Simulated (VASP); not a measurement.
# InP in VASP: a series of runs

The runs below take InP through single point, with LDA.

All numbers are computed with VASP 6.6.1; they aren't measurements. Logs are shortened: lines on timing, memory, paths and dates and some standing lists are left out, and cuts for length are marked.

### 1 The cell of the first run

The cell holds a slab with vacuum, 2 atoms: a = 3.879 Å, b = 3.879 Å, c = 28.000 Å, α = 90.00°, β = 90.00°, γ = 120.00°.

### 2 Single point, LDA

Contents of INCAR:

```
SYSTEM = InP
PREC = Accurate ; ENCUT = 400
EDIFF = 1E-6 ; ISMEAR = 0
SIGMA = 0.02 ; LREAL = .FALSE.
LASPH = .TRUE. ; NELM = 120
ALGO = Normal ; ISIF = 2
LWAVE = .FALSE. ; LCHARG = .TRUE.
LDIPOL = .TRUE. ; IDIPOL = 3
DIPOL = 0.5 0.5 0.500 ; LELF = .TRUE.
LVHAR = .TRUE. ; LVACPOTAV = .TRUE.
NBANDS = 16 ; GGA_COMPAT = .FALSE.
NELMDL = -8
```

Contents of KPOINTS:

```
Automatic mesh
0
G
  9 9 1
  0 0 0
```

Contents of POSCAR:

```
InP
1.0
    3.8790000000      0.0000000000      0.0000000000
   -1.9395000000      3.3593125413      0.0000000000
    0.0000000000      0.0000000000     28.0000000000
In P
1 1
Direct
    0.3333333333      0.6666666667      0.5051071429
    0.6666666667      0.3333333333      0.4948928571
```

Potentials or basis: VASP PAW LDA potentials, release 64 (In_d, P).

Command:

```console
$ cat potpaw_LDA.64/In_d/POTCAR potpaw_LDA.64/P/POTCAR > POTCAR
$ mpirun -np 1 vasp_std > vasp.out
```

OUTCAR:

```text
SYSTEM = InP
   PREC = Accurate
   ENCUT = 400
   EDIFF = 1E-6
   ISMEAR = 0
   LREAL = .FALSE.
   LASPH = .TRUE.
   NELM = 120
   ISIF = 2
   NELMDL = -8

 ion  position               nearest neighbor table
   1  0.333  0.667  0.505-   2 2.26   2 2.26   2 2.26
   2  0.667  0.333  0.495-   1 2.26   1 2.26   1 2.26

  LATTYP: Found a hexagonal cell.
 ALAT       =     3.8790000000
 C/A-ratio  =     7.2183552462

  Lattice vectors:

 A1 = (   3.8790000000,   0.0000000000,   0.0000000000)
 A2 = (  -1.9395000000,   3.3593125413,   0.0000000000)
 A3 = (   0.0000000000,   0.0000000000,  28.0000000000)

Analysis of symmetry for initial positions (statically):
=====================================================================
 Subroutine PRICEL returns:
 Original cell was already a primitive cell.

 Routine SETGRP: Setting up the symmetry group for a
 hexagonal supercell.

 Subroutine GETGRP returns: Found  6 space group operations
 (whereof  6 operations were pure point group operations)
 out of a pool of 24 trial point group operations.

The static configuration has the point symmetry C_3v.

Analysis of symmetry for dynamics (positions and initial velocities):
=====================================================================
 Subroutine PRICEL returns:
 Original cell was already a primitive cell.

 Routine SETGRP: Setting up the symmetry group for a
 hexagonal supercell.

 Subroutine GETGRP returns: Found  6 space group operations
 (whereof  6 operations were pure point group operations)
 out of a pool of 24 trial point group operations.

The dynamic configuration has the point symmetry C_3v.

 Subroutine INISYM returns: Found  6 space group operations
 (whereof  6 operations are pure point group operations),
 and found     1 'primitive' translations

----------------------------------------------------------------------------------------

                                     Primitive cell

  volume of cell :     364.8617

  direct lattice vectors                    reciprocal lattice vectors
     3.879000000  0.000000000  0.000000000     0.257798402  0.148839977  0.000000000
    -1.939500000  3.359312541  0.000000000     0.000000000  0.297679953  0.000000000
     0.000000000  0.000000000 28.000000000     0.000000000  0.000000000  0.035714286

  length of vectors
     3.879000000  3.879000000 28.000000000     0.297679953  0.297679953  0.035714286

  position of ions in fractional coordinates (direct lattice)
     0.333333333  0.666666667  0.505107143
     0.666666667  0.333333333  0.494892857

  ion indices of the primitive-cell ions
   primitive index   ion index
                 1           1
                 2           2

----------------------------------------------------------------------------------------

 KPOINTS: Automatic mesh

Automatic generation of k-mesh.
 Grid dimensions read from file:
 generate k-points for:    9    9    1

 Generating k-lattice:

  Cartesian coordinates                     Fractional coordinates (reciprocal lattice)
     0.028644267  0.016537775  0.000000000     0.111111111 -0.000000000  0.000000000
     0.000000000  0.033075550  0.000000000     0.000000000  0.111111111  0.000000000
     0.000000000  0.000000000  0.035714286     0.000000000  0.000000000  1.000000000

  Length of vectors
     0.033075550  0.033075550  0.035714286

  Shift w.r.t. Gamma in fractional coordinates (k-lattice)
     0.000000000  0.000000000  0.000000000

 Subroutine IBZKPT returns following result:
 ===========================================

 Found     12 irreducible k-points:

 Following reciprocal coordinates:
            Coordinates               Weight
  0.000000  0.000000  0.000000      1.000000
  0.111111  0.000000  0.000000      6.000000
  0.222222  0.000000  0.000000      6.000000
  0.333333  0.000000  0.000000      6.000000
  0.444444  0.000000  0.000000      6.000000
  0.111111  0.111111  0.000000      6.000000
  0.222222  0.111111  0.000000     12.000000
  0.333333  0.111111  0.000000     12.000000
  0.444444  0.111111  0.000000      6.000000
  0.222222  0.222222  0.000000      6.000000
  0.333333  0.222222  0.000000     12.000000
  0.333333  0.333333  0.000000      2.000000
   k-points           NKPTS =     12   k-points in BZ     NKDIM =     12   number of bands    NBANDS=     16
   number of dos      NEDOS =    301   number of ions     NIONS =      2
   total plane-waves  NPLWV = 150528
   dimension x,y,z NGX =    28 NGY =   28 NGZ =  192
   dimension x,y,z NGXF=    56 NGYF=   56 NGZF=  384
   ions per type =               1   1
   NGX,Y,Z   is equivalent  to a cutoff of  12.00, 12.00, 11.40 a.u.
   NGXF,Y,Z  is equivalent  to a cutoff of  24.00, 24.00, 22.80 a.u.
 SYSTEM =  InP
   PREC   = accura    normal or accurate (medium, high low for compatibility)
   ISTART =      0    job   : 0-new  1-cont  2-samecut
   ICHARG =      2    charge: 1-file 2-atom 10-const
   ISPIN  =      1    spin polarized calculation?
   LNONCOLLINEAR =      F non collinear calculations
   LSORBIT =      F    spin-orbit coupling
   LASPH  =      T    aspherical Exc in radial PAW
   ENCUT  =  400.0 eV  29.40 Ry    5.42 a.u.   6.33  6.33 45.66*2*pi/ulx,y,z
   NELM   =    120;   NELMIN=  2; NELMDL= -8     # of ELM steps
   EDIFF  = 0.1E-05   stopping-criterion for ELM
   LREAL  =      F    real-space projection
   EDIFFG = 0.1E-04   stopping-criterion for IOM
   NSW    =      0    number of steps for IOM
   IBRION =     -1    ionic relax: 0-MD 1-quasi-New 2-CG
   NFREE  =      0    steps in history (QN), initial steepest desc. (CG)
   ISIF   =      2    stress and relaxation
   ISYM   =      2    0-nonsym 1-usesym 2-fastsym
   POTIM  = 0.5000    time-step for ionic-motion
   TEBEG  =    0.0;   TEEND  =   0.0 temperature during run
   PSTRESS=    0.0 pullay stress
   NELECT =      18.0000    total number of electrons
   NUPDOWN=      -1.0000    fix difference up-down
   EMIN   =  10.00;   EMAX   =-10.00  energy-range for DOS
   EFERMI =   0.00;   METHOD = LEGACY
   ISMEAR =     0;   SIGMA  =   0.02  broadening in eV -4-tet -1-fermi 0-gaus
   EFERMI_NEDOS =   21; number of points for ismear=-14 and -15
   IALGO  =     38    algorithm
   IMIX   =      4    mixing-type and parameters
     AMIX     =   0.40;   BMIX     =  1.00
     AMIX_MAG =   1.60;   BMIX_MAG =  1.00
  volume/ion in A,a.u.               =     182.43      1231.10
  Fermi-wavevector in a.u.,A,eV,Ry     =   0.600422  1.134632  4.904982  0.360506
  Thomas-Fermi vector in A             =   1.652274
   LORBIT       =      0    0 simple, 1 ext, 2 COOP (PROOUT), +10 PAW based schemes
   GGA     = CA    functional components
   LHFCALC =     F    Hartree Fock is set to
   AEXX    =    0.0000 exact exchange contribution
   IVDW    =     0    specifies the selected vdW correction
   LEPSILON=     F    determine dielectric tensor
   LRPA    =     F    only Hartree local field effects (RPA)
 non-spin polarized calculation
 Gauss-broadening in eV      SIGMA  =   0.02
  energy-cutoff  :      400.00
  volume of cell :      364.86
 maximum number of plane-waves:      6655
 NGX is ok and might be reduce to    28
   NGX = 13   NGY = 13   NGZ = 91

 dipolmoment           0.000000      0.000000      0.000001 electrons x Angstroem

 number of electron      17.9999990 magnetization

 dipolmoment           0.000000      0.000000     -0.045535 electrons x Angstroem

 Free energy of the ion-electron system (eV)
  ---------------------------------------------------
  ext. energy  EPLUGINS =         0.00000000
  ---------------------------------------------------
  free energy    TOTEN  =        -8.02907690 eV

  energy without entropy =       -8.02907690  energy(sigma->0) =       -8.02907690

 E-fermi :  -3.7393     XC(G=0):  -1.6810

 val. band max:       -3.8534657324   @ k =   0.0000   0.0000   0.0000
 cond. band min:      -1.6832357417   @ k =   0.0000   0.0000   0.0000
 fundamental gap:      2.1702299907
 Fermi energy:        -3.7392618955

 k-point     1 :       0.0000    0.0000    0.0000
  band No.  band energies     occupation
      1     -18.5083      2.00000
      2     -18.3276      2.00000
      3     -18.3276      2.00000
      4     -17.9458      2.00000
      5     -17.9458      2.00000
      6     -14.9164      2.00000
[... 8 lines left out ...]
     15       1.3912      0.00000
     16       1.7700      0.00000

 k-point     2 :       0.1111    0.0000    0.0000
  band No.  band energies     occupation
      1     -18.5125      2.00000
      2     -18.3064      2.00000
      3     -18.3035      2.00000
      4     -17.9547      2.00000
      5     -17.9470      2.00000
      6     -14.7932      2.00000
[... 8 lines left out ...]
     15       1.8886      0.00000
     16       1.9495      0.00000

 k-point     3 :       0.2222    0.0000    0.0000
  band No.  band energies     occupation
      1     -18.5347      2.00000
      2     -18.2524      2.00000
      3     -18.2337      2.00000
      4     -17.9766      2.00000
      5     -17.9497      2.00000
      6     -14.4213      2.00000
[... 8 lines left out ...]
     15       2.5063      0.00000
     16       2.6753      0.00000

 k-point     4 :       0.3333    0.0000    0.0000
  band No.  band energies     occupation
      1     -18.5679      2.00000
      2     -18.1907      2.00000
      3     -18.1522      2.00000
      4     -18.0000      2.00000
      5     -17.9514      2.00000
      6     -13.8258      2.00000
[... 8 lines left out ...]
     15       3.3531      0.00000
     16       3.4361      0.00000
[... 96 lines left out ...]
 k-point    10 :       0.2222    0.2222    0.0000
  band No.  band energies     occupation
      1     -18.5457      2.00000
      2     -18.2110      2.00000
      3     -18.1134      2.00000
      4     -18.0021      2.00000
      5     -17.9611      2.00000
      6     -13.4768      2.00000
[... 8 lines left out ...]
     15       3.1502      0.00000
     16       3.4334      0.00000

 k-point    11 :       0.3333    0.2222    0.0000
  band No.  band energies     occupation
      1     -18.5455      2.00000
      2     -18.1751      2.00000
      3     -18.1017      2.00000
      4     -18.0062      2.00000
      5     -17.9698      2.00000
      6     -12.9051      2.00000
[... 8 lines left out ...]
     15       4.2143      0.00000
     16       4.4812      0.00000

 k-point    12 :       0.3333    0.3333    0.0000
  band No.  band energies     occupation
      1     -18.5317      2.00000
      2     -18.1671      2.00000
      3     -18.1083      2.00000
      4     -18.0003      2.00000
      5     -17.9820      2.00000
      6     -12.6566      2.00000
[... 8 lines left out ...]
     15       4.7334      0.00000
     16       5.2897      0.00000

------------------------ aborting loop because EDIFF is reached ----------------------------------------

  FORCE on cell =-STRESS in cart. coord.  units (eV):
  Direction    XX          YY          ZZ          XY          YZ          ZX
  --------------------------------------------------------------------------------------
  -------------------------------------------------------------------------------------
  Total        7.7741286      7.7741286      0.1556492      0.0000000      0.0000000      0.0000000
  in kB       34.1376863     34.1376863      0.6834854      0.0000000      0.0000000      0.0000000
  external PRESSURE =      22.9862860 kB  Pullay stress =       0.0000000 kB

 VOLUME and BASIS-vectors are now :
 -----------------------------------------------------------------------------
  energy-cutoff  :      400.00
  volume of cell :      364.86
      direct lattice vectors                 reciprocal lattice vectors
     3.879000000  0.000000000  0.000000000     0.257798402  0.148839977  0.000000000
    -1.939500000  3.359312541  0.000000000     0.000000000  0.297679953  0.000000000
     0.000000000  0.000000000 28.000000000     0.000000000  0.000000000  0.035714286

 POSITION                                       TOTAL-FORCE (eV/Angst)
 -----------------------------------------------------------------------------------
     -0.00000      2.23954     14.14300        -0.000000     -0.000000      0.599993
      1.93950      1.11977     13.85700         0.000000      0.000000     -0.599993
 -----------------------------------------------------------------------------------
    total drift:                               -0.000000      0.000000     -0.000325

  FREE ENERGIE OF THE ION-ELECTRON SYSTEM (eV)
  ---------------------------------------------------
  free  energy   TOTEN  =        -8.0290769022 eV

  energy  without entropy=       -8.0290769022  energy(sigma->0) =       -8.02907690

 vacuum level on the upper side and lower side of the slab         1.045         1.678
```

It took 2.8 min on 1 thread of Intel Xeon 8481C, shared host; peak memory 0.31 GiB.

What came out:

```yaml
Free_energy: -8.0291 eV
Largest_force: 0.600 eV/Å
Band_gap_on_the_k_mesh: 2.17 eV
```

Forces in eV/Å, atoms in the order of the input:
```
In   0.000  0.000  0.600
P    0.000  0.000 -0.600
```

Levels at points of the mesh, in eV from the valence-band top:
```tsv
k point	band 5	band 6	band 7	band 8	band 9	band 10	band 11	band 12	band 13	band 14
(0.00, 0.00, 0.00)	-14.09	-11.06	-2.59	0.00	0.00	2.17	3.94	4.94	5.11	5.24
```

Caveat: spin-orbit coupling is left out, which moves the levels of the heavy elements.

[end of part 1 of 2]
